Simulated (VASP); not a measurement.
Write the native input for VASP 6.6.1 that does the following.

| Item | Value |
| --- | --- |
| Task | single point |
| Functional | PBE |
| Dispersion | D3(BJ) |
| Potentials or basis | VASP PAW PBE potentials, release 64 (Te, Mo_sv) |
| Cutoff | 520 eV |
| k mesh | 2 × 2 × 2, shifted |
| Occupations | gaussian, width 0.1 eV |
| Spin | no spin polarisation |
| Dipole correction | no |
| Further INCAR settings | ALGO = Normal; EDIFF = 1e-07; NBANDS = 49; ISYM = 0 |

The structure of Te2Mo lies in POSCAR:

```
Te2Mo
1.0
    5.3349855335     -0.6486630982      0.6959653932
   -0.6039720135      6.2916709173     -1.3219639830
    0.6860016148     -1.4036314183      6.8323728064
Te Mo
6 3
Direct
    0.5617299849      1.0760483882      0.1891344748
    0.1311791337      0.9091300348      0.8883038233
    0.4952554302      0.4626313082      0.9035040640
    0.3579604511      0.5947882975      0.4235330890
   -0.0219320241      0.1341489718      0.5922943294
    0.9529752331      0.5234127691      0.1063546373
    0.6482655967      0.8097731606      0.7492998604
    0.8097034782      0.4528491439      0.4850317333
    0.4689883143      0.0606250824      0.5771232638
```

The input as run:

INCAR

```
PREC = Accurate
ENCUT = 520
EDIFF = 1E-7
ISMEAR = 0
SIGMA = 0.1
LREAL = F
LASPH = T
NELM = 100
ALGO = Normal
ISIF = 2
LWAVE = F
LCHARG = F
GGA = PE
IVDW = 12
NBANDS = 49
ISYM = 0
```

KPOINTS

```
Automatic mesh
0
Gamma
  2 2 2
  0.5 0.5 0.5
```

Potentials or basis: VASP PAW PBE potentials, release 64 (Te, Mo_sv).

Launch:

```bash
$ cat potpaw_PBE.64/Te/POTCAR potpaw_PBE.64/Mo_sv/POTCAR > POTCAR
$ mpirun -np 1 vasp_std > vasp.out
```

It gave:

```
Pressure                   : -0.1 GPa
Largest force              : 0.034 eV/Å
Band gap on the k mesh     : 0.24 eV (least direct gap 0.39 eV)
Dispersion energy per atom : -0.561 eV
```

Caveat: the k points lie up to 0.61 Å⁻¹ apart; spin-orbit coupling is left out, which moves the levels of the heavy elements.

Run time: 40 s on 1 thread of AMD EPYC 9R45 96-Core Processor (Zen 5), with other jobs on the host, peak memory 0.29 GiB.
